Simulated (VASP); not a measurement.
Input of a VASP 6.6.1 run:

INCAR

```
PREC = Accurate
ENCUT = 600
EDIFF = 1E-6
ISMEAR = -1
SIGMA = 0.0612
LREAL = False
LASPH = True
NELM = 200
ALGO = Normal
ISIF = 2
LWAVE = False
LCHARG = False
ISPIN = 2
MAGMOM = 1.8 1.8
LORBIT = 11
LMAXMIX = 4
GGA = PE
NBANDS = 20
GGA_COMPAT = False
```

KPOINTS

```
Automatic mesh
0
Gamma
  12 12 7
```

Contents of POSCAR:

```
Co
1.0
    2.4904417549      0.0000000000      0.0000000000
   -1.2452208774      2.1567858264      0.0000000000
    0.0000000000      0.0000000000      4.0424850566
Co
2
Direct
    0.3333333333      0.6666666667      0.2500000000
    0.6666666667      0.3333333333      0.7500000000
```

Potentials or basis: VASP PAW PBE potentials, release 64 (Co).

Run with:

```bash
$ cat potpaw_PBE.64/Co/POTCAR > POTCAR
$ mpirun -np 1 vasp_std > vasp.out
```

(1) What does it give for the net moment?

(2) Predict the pressure.

Answers

(1) 3.23 μB per cell.

(2) -0.5 GPa.

Run time: the PBE single point behind this (2 atoms in its input) took 45 s of wall time on one MPI rank of Intel Xeon (Emerald Rapids). The host was shared, so the time is rough.
